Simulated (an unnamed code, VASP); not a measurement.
**W2N in VASP and in the unnamed code**

```
W N
1.0
    -2.83274    0.00000    0.00000
    -1.41637   -2.45323    0.00000
     0.00000    0.00000   17.58963
W N
6 3
Direct
  0.00000 0.00000 0.07587
  0.00000 0.00000 0.92413
  0.33333 0.33333 0.26229
  0.66667 0.66667 0.73771
  0.33333 0.33333 0.41742
  0.66667 0.66667 0.58258
  0.00000 0.00000 0.50000
  0.33333 0.33333 0.15039
  0.66667 0.66667 0.84961
```

Alike in both runs: task single point; functional PBE; k mesh 16 × 16 × 3; occupations gaussian, width 0.15 eV; no spin polarisation.

|  | VASP | unnamed code |
| --- | --- | --- |
| version | VASP 6.6.1 | unnamed code |
| potentials or method | VASP PAW PBE potentials, release 64 (W_sv, N) | scalar-relativistic, plane waves, PAW |
| plane-wave cutoff (eV) | 600 | 420 |
| valence electrons in the cell | 99 | 99 |

|  | VASP | unnamed code | unnamed code less VASP |
| --- | --- | --- | --- |
| gap on the k mesh at the Fermi level (eV) | none | none | - |
| pressure (GPa) | 1.0 | 0.1 | -0.89 |
| traceless stress, the component that is largest in VASP (GPa) | 0.47 | 0.24 | -0.231 |
| rms of the force components (eV/Å) | 0.044 | 0.009 | -0.0349 |

Atom by atom the forces differ by 0.036 eV/Å (rms over components). A gap of «none» marks a metal or a gap that the smearing closes. The functional is the same, so the differences come from potentials, cutoffs and numerics.

Spin-orbit coupling is off throughout.

Cost of the runs:

|  | VASP | unnamed code |
| --- | --- | --- |
| wall time | not given | 22 s |
| run on | 1 core | 2 threads |
| processor | virtual AMD Turin | Arm Neoverse V2 |
| launch command | `mpirun -np 1 vasp_std > vasp.out` | `dft run input.yaml --threads 2 --pin off --max-ram 5120MiB --backend cpu --events-out ev --progress --plain --runs-dir out` |

Each time is that of a single run on a shared host, so it is rough. A time includes anything else that the run computed. The unnamed code was a development build. These times show the scale of the cost.
